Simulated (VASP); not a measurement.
The system is Ag.

```xyz
4
Lattice="4.0900 0.0000 0.0000 0.0000 4.0900 0.0000 0.0000 0.0000 4.0900" Properties=species:S:1:pos:R:3 pbc="T T T"
Ag    0.0000    0.0000    0.0000
Ag    0.0000    2.0450    2.0450
Ag    2.0450    0.0000    2.0450
Ag    2.0450    2.0450    0.0000
```

* Program: VASP 6.6.1
* Task: relaxation of cell and atoms
* Functional: PBE
* Potentials or basis: VASP PAW PBE potentials, release 64 (Ag)
* Cutoff: 500 eV
* k mesh: 5 × 5 × 5
* Occupations: methfessel-paxton, width 0.05 eV
* Spin: no spin polarisation

At the start: pressure 5.2 GPa; volume 17.10 Å³/atom.

Question: How do energy, volume and symmetry change on relaxing?

Answer: Over 3 steps the energy falls by 13.5 meV/atom and the volume is 17.99 Å³/atom (+5.2 %); space group Fm-3m (No. 225, to 0.1 Å) before and after.

The path:
| step | energy change (eV) | largest force (eV/Å) | pressure (GPa) | volume (Å³) |
| --- | --- | --- | --- | --- |
| 1 | 0.0000 | 0.0000 | 5.18 | 68.42 |
| 2 | -0.0389 | 0.0000 | -2.24 | 74.04 |
| 3 | -0.0541 | 0.0000 | 0.00 | 71.97 |

Final structure:
```
CELL_PARAMETERS angstrom
4.15958 0.00000 0.00000
0.00000 4.15958 0.00000
0.00000 0.00000 4.15958
ATOMIC_POSITIONS crystal
Ag 0.00000 0.00000 0.00000
Ag 0.00000 0.50000 0.50000
Ag 0.50000 0.00000 0.50000
Ag 0.50000 0.50000 0.00000
```

Timing: the PBE cell relaxation behind this (4 atoms in its input) took 40 s (wall time) on one MPI rank of Intel Xeon (Emerald Rapids). Launch command: `mpirun -np 1 vasp_std > vasp.out`. The host was shared with other jobs.
